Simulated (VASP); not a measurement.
The system is MoC4.

```
Mo C
1.0
     4.30946    0.00000    0.00000
     0.00000    4.30946    0.00000
     0.00000    0.00000    4.30946
Mo C
1 4
Cartesian
  0.0000 0.0000 0.0000
  2.1547 0.0000 0.0000
  0.0000 2.1547 0.0000
  0.0000 0.0000 2.1547
  2.1547 2.1547 2.1547
```

The cell was generated, and may not be a known phase.

```yaml
Program: VASP 6.6.1
Task: relaxation of cell and atoms
Functional: PBE
Potentials_or_basis: VASP PAW PBE potentials, release 64 (Mo_sv, C)
Cutoff: 600 eV
k_mesh: 4 × 4 × 4
Occupations: gaussian, width 0.1 eV
Spin: no spin polarisation
```

At the start: pressure -17.7 GPa; volume 16.01 Å³/atom.

**Question.** How do energy, volume and symmetry change on relaxing?

**Answer.** Over 3 steps the energy falls by 159.7 meV/atom and the volume is 13.44 Å³/atom (-16.0 %); space group Pm-3m (No. 221, to 0.1 Å) before and after.

The path:
```csv
step,energy change (eV),largest force (eV/Å),pressure (GPa),volume (Å³)
1,0.0000,0.0000,-17.67,80.03
2,-0.5587,0.0000,13.93,61.28
3,-0.7985,0.0000,0.01,67.19
```

Final structure:
```xyz
5
Lattice="4.0655 0.0000 0.0000 0.0000 4.0655 0.0000 0.0000 0.0000 4.0655" Properties=species:S:1:pos:R:3 pbc="T T T"
Mo    0.0000    0.0000    0.0000
C     2.0327    0.0000    0.0000
C     0.0000    2.0327    0.0000
C     0.0000    0.0000    2.0327
C     2.0327    2.0327    2.0327
```

Caveat: the k points lie up to 0.39 Å⁻¹ apart in the final cell, too coarse for converged energies and pressures of a metal; the volume moved by over 15 % at a fixed basis, so the end points are rough.

The PBE cell relaxation behind this (5 atoms in its input) took 57 s of wall time on one MPI rank of Intel Xeon 8481C. Launch command: `mpirun -np 1 vasp_std > vasp.out`. The host was shared with other jobs, which can slow a run.
